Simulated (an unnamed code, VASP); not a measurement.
## One calculation of ZnO, two programs

File INCAR:

```
SYSTEM = ZnO
  PREC = Accurate
  ENCUT = 520
  EDIFF = 1E-7
  ISMEAR = -1
  SIGMA = 0.05
  LREAL = .FALSE.
  LASPH = .TRUE.
  NELM = 100
  ALGO = Normal
  ISIF = 2
  LWAVE = .FALSE.
  LCHARG = .FALSE.
  GGA = PE
  NBANDS = 26
```

KPOINTS

```
Automatic mesh
0
G
  9 9 5
  0 0 0
```

Contents of POSCAR:

```
ZnO
1.0
    3.2493080000      0.0000000000      0.0000000000
   -1.6246540000      2.8139832727      0.0000000000
    0.0000000000      0.0000000000      5.2057090000
Zn O
2 2
Direct
    0.6695610000      0.3413150000     -0.0076450000
    0.3193350000      0.6515870000      0.5141600000
    0.3316920000      0.6765420000      0.8878760000
    0.6806100000      0.3351250000      0.3848630000
```

Contents of input.yaml:

```yaml
crystal:
  lattice:
    - [3.249308, 0.0, 0.0]
    - [-1.624654, 2.8139832727, 0.0]
    - [0.0, 0.0, 5.205709]
  atoms:
    - { symbol: Zn, position: [0.669561, 0.341315, -0.007645] }
    - { symbol: Zn, position: [0.319335, 0.651587, 0.51416] }
    - { symbol: O, position: [0.331692, 0.676542, 0.887876] }
    - { symbol: O, position: [0.68061, 0.335125, 0.384863] }
kpoints:
  mp_grid: { grid: [9, 9, 5] }
scf:
  occupations: { method: fermi_dirac, width: 0.05 }
hamiltonian:
  xc: pbe
  pseudopotentials: { kind: all_electron, lapw: { basis_error: 0.001 } }
output:
  forces: true
  stress: true
  eigenvalues: true
  populations: true
```

Change from the starting cell: atoms moved at random, drawn with an rms of 0.05 Å.

Alike in both runs: task single point; functional PBE; k mesh 9 × 9 × 5; occupations fermi-dirac, width 0.05 eV; no spin polarisation.

|  | VASP | unnamed code |
| --- | --- | --- |
| version | VASP 6.6.1 | unnamed code |
| potentials or method | VASP PAW PBE potentials, release 64 (Zn, O), cutoff 520 eV | all-electron LAPW, scalar-relativistic |

VASP gave:

- gap on the k mesh at the Fermi level (eV): 0.75
- least direct gap on the mesh (eV): 0.75
- pressure (GPa): 6.5
- traceless stress, the component that is largest in VASP (GPa): 2.37
- rms of the force components (eV/Å): 0.450

Q: Estimate the unnamed code's values.

A: gap on the k mesh at the Fermi level (eV): 0.79; least direct gap on the mesh (eV): 0.79; pressure (GPa): 5.3; traceless stress, the component that is largest in VASP (GPa): 2.22; rms of the force components (eV/Å): 0.434.

Atom by atom the forces differ by 0.017 eV/Å (rms over components). The unnamed code ran all-electron here, and VASP with PAW potentials.

Time and hardware:

|  | VASP | unnamed code |
| --- | --- | --- |
| wall time | not given | 194 s |
| run on | 1 core | 2 threads |
| processor | AMD EPYC 7R13 (Zen 3) | AMD EPYC 7R43 (Zen 3) |
| launch command | `mpirun -np 1 vasp_std > vasp.out` | `dft run input.yaml --threads 2 --pin off --max-ram 6144MiB --backend cpu --events-out ev --progress --plain --runs-dir out` |

Each time is that of a single run on a shared host, so it is rough. A time includes anything else that the run computed. The unnamed code was a development build.
